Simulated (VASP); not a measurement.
Wanted: the native input for a VASP 6.6.1 run.

* Task: relaxation of cell and atoms
* Functional: PBE
* Potentials or basis: VASP PAW PBE potentials, release 64 (Hf_pv, N)
* Cutoff: 600 eV
* k mesh: 15 × 15 × 15
* Occupations: fermi-dirac, width 0.05 eV
* Spin: no spin polarisation
* Target pressure: 0.0059 GPa
* Dipole correction: no
* Further INCAR settings: ALGO = Normal; EDIFF = 1e-07; IBRION = 2; EDIFFG = -0.005; NSW = 32; ISIF = 3

The structure of HfN (rocksalt type) lies in POSCAR:

```
HfN
1.0
    0.0000000000      2.2739055545      2.2739055545
    2.2739055545      0.0000000000      2.2739055545
    2.2739055545      2.2739055545      0.0000000000
Hf N
1 1
Direct
    0.0000000000      0.0000000000      0.0000000000
    0.5000000000      0.5000000000      0.5000000000
```

These files were run (other wordings do the same):

INCAR

```
SYSTEM = HfN
ALGO = Normal ; EDIFF = 1E-7
EDIFFG = -0.005 ; ENCUT = 600
GGA = PE ; IBRION = 2
ISIF = 3 ; ISMEAR = -1
LASPH = .TRUE. ; LCHARG = .FALSE.
LREAL = .FALSE. ; LWAVE = .FALSE.
NELM = 80 ; NSW = 32
PREC = Accurate ; PSTRESS = 0.059
SIGMA = 0.05
```

KPOINTS

```
k-points
0
G
  15 15 15
  0 0 0
```

Potentials or basis: VASP PAW PBE potentials, release 64 (Hf_pv, N).

Run with:

```bash
$ cat potpaw_PBE.64/Hf_pv/POTCAR potpaw_PBE.64/N/POTCAR > POTCAR
$ mpirun -np 1 vasp_std > vasp.out
```

It gave:

* Relaxed volume: 11.65 Å³/atom
* Relaxed cell: a = 3.206 Å, b = 3.206 Å, c = 3.206 Å, α = 60.00°, β = 60.00°, γ = 60.00°
* Space group after relaxing (to 0.1 Å): Fm-3m (No. 225)
* Energy change on relaxing (the run minimises the enthalpy): -0.8 meV/atom
* Ionic steps: 3
* Pressure after relaxing: 0.0 GPa
* Band gap on the k mesh: zero (an odd number of electrons rules out a gap without spin polarisation)

Caveat: the cell is relaxed towards a set pressure, so the run minimises the enthalpy, not the energy; spin-orbit coupling is left out, which moves the levels of the heavy elements; an odd number of electrons without spin polarisation forces a metal; a magnetic or distorted state may lie lower.

It took 48 s on 1 thread of Intel(R) Xeon(R) 6975P-C (Granite Rapids) (shared host), peak memory 0.2 GiB.
